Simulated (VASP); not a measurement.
Set up this calculation in VASP 6.6.1, as the native input.

```
Task                   : single point
Functional             : PBEsol
Potentials or basis    : VASP PAW PBE potentials, release 64 (Si, Ru_pv)
Cutoff                 : 500 eV
k mesh                 : 14 × 14 × 14
Occupations            : gaussian, width 0.1 eV
Spin                   : no spin polarisation
Dipole correction      : no
Further INCAR settings : ALGO = Normal; EDIFF = 1e-06; NBANDS = 16
```

The structure of SiRu lies in POSCAR:

```
SiRu
1.0
    2.9095084197      0.0000000000      0.0000000000
    0.0000000000      2.9095084197      0.0000000000
    0.0000000000      0.0000000000      2.9095084197
Si Ru
1 1
Direct
    0.5000000000      0.5000000000      0.5000000000
    0.0000000000      0.0000000000      0.0000000000
```

The input as run:

INCAR

```
PREC = Accurate
ENCUT = 500
EDIFF = 1E-6
ISMEAR = 0
SIGMA = 0.1
LREAL = F
LASPH = T
NELM = 120
ALGO = Normal
ISIF = 2
LWAVE = F
LCHARG = T
GGA = PS
LELF = T
LVHAR = T
NBANDS = 16
GGA_COMPAT = F
```

KPOINTS

```
Automatic mesh
0
Gamma
  14 14 14
```

Potentials or basis: VASP PAW PBE potentials, release 64 (Si, Ru_pv).

Command:

```bash
$ cat potpaw_PBE.64/Si/POTCAR potpaw_PBE.64/Ru_pv/POTCAR > POTCAR
$ mpirun -np 1 vasp_std > vasp.out
```

It gave:

```yaml
Pressure: 0.2 GPa
Band_gap_on_the_k_mesh: zero (bands 9 and 10 overlap by 0.97 eV)
```

Caveat: the PAW data sets were made with another functional, which shifts forces and pressure a little.

Run time: 45 s on 1 thread of Intel Xeon 8259CL, on a shared host, peak memory 0.17 GiB.
